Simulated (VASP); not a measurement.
## YPt3: single point with PBE

The system is YPt3.

```xyz
4
Lattice="4.1440 -0.0022 -0.0034 -0.0022 4.1414 0.0035 -0.0034 0.0035 4.1467" Properties=species:S:1:pos:R:3 pbc="T T T"
Pt    0.0528    2.1586    2.1340
Pt    2.2688    2.2364    0.0623
Pt    4.1508    4.0763    4.1202
Y     2.1203    0.0497    2.1372
```

| Quantity | Value |
| --- | --- |
| Program | VASP 6.6.1 |
| Task | single point |
| Functional | PBE |
| Potentials or basis | VASP PAW PBE potentials, release 64 (Pt, Y_sv) |
| Cutoff | 400 eV |
| k mesh | 4 × 4 × 4 |
| Occupations | gaussian, width 0.1 eV |
| Spin | no spin polarisation |

```yaml
Pressure: 1.0 GPa
Largest_force: 2.063 eV/Å
Band_gap_on_the_k_mesh: zero (an odd number of electrons rules out a gap without spin polarisation)
```

Forces on the atoms (eV/Å):
```
Pt   0.459 -0.676 -0.315
Pt  -1.353 -1.557 -0.032
Pt   1.082  1.545  0.763
Y   -0.188  0.687 -0.417
```

Stress tensor (GPa, compression positive):
```
1.66 2.39 0.13
2.39 1.18 0.33
0.13 0.33 0.06
```

Levels at points of the mesh, in eV from the Fermi level:
| k point | band 18 | band 19 | band 20 | band 21 | band 22 | band 23 | band 24 | band 25 |
| --- | --- | --- | --- | --- | --- | --- | --- | --- |
| (0.00, 0.00, 0.00) | 0.13 | 0.19 | 0.24 | 2.73 | 2.81 | 2.94 | 3.67 | 3.79 |
| (0.50, 0.00, 0.00) | -1.64 | -1.38 | -0.87 | 0.17 | 2.16 | 2.26 | 3.17 | 4.18 |
| (0.00, 0.50, 0.00) | -1.64 | -1.34 | -0.88 | 0.18 | 2.19 | 2.22 | 3.21 | 4.20 |
| (0.50, 0.50, 0.00) | -1.86 | -1.55 | -1.43 | -0.97 | 1.57 | 1.63 | 3.15 | 3.25 |
| (0.00, 0.00, 0.50) | -1.64 | -1.50 | -0.87 | 0.09 | 2.22 | 2.52 | 3.29 | 4.24 |
| (0.50, 0.00, 0.50) | -1.84 | -1.64 | -1.12 | -0.93 | 1.55 | 1.60 | 3.06 | 3.15 |
| (0.00, 0.50, 0.50) | -1.81 | -1.60 | -1.17 | -0.97 | 1.59 | 1.61 | 3.02 | 3.10 |
| (0.50, 0.50, 0.50) | -0.25 | -0.08 | 0.00 | 1.20 | 1.22 | 1.36 | 2.36 | 2.40 |

Wall time 47 s on 1 thread of Intel Xeon 8481C, on a shared host, peak memory 0.19 GiB.

Caveat: the k points lie up to 0.38 Å⁻¹ apart, too coarse for converged energies and pressures of a metal; spin-orbit coupling is left out, which moves the levels of the heavy elements; forces of over 1 eV/Å act on the atoms, so gaps and moduli don't describe the material at rest.
